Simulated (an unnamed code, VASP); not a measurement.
# PbS: VASP beside the unnamed code

```xyz
2
Lattice="0.0000 2.9879 2.9879 2.9879 0.0000 2.9879 2.9879 2.9879 0.0000" Properties=species:S:1:pos:R:3 pbc="T T T"
Pb    0.0000    0.0000    0.0000
S     2.9879    2.9879    2.9879
```

Alike in both runs: task single point; functional PBE; k mesh 7 × 7 × 7; no spin polarisation.

|  | VASP | unnamed code |
| --- | --- | --- |
| version | VASP 6.6.1 | unnamed code |
| potentials or method | VASP PAW PBE potentials, release 64 (Pb_d, S), cutoff 500 eV | PAW plane waves |
| occupations | fermi-dirac, width 0.1 eV | fermi-dirac |
| valence electrons in the cell | 20 | 20 |

|  | VASP | unnamed code | unnamed code less VASP |
| --- | --- | --- | --- |
| pressure (GPa) | 0.8 | 0.9 | +0.08 |

Neither program's run includes spin-orbit coupling.
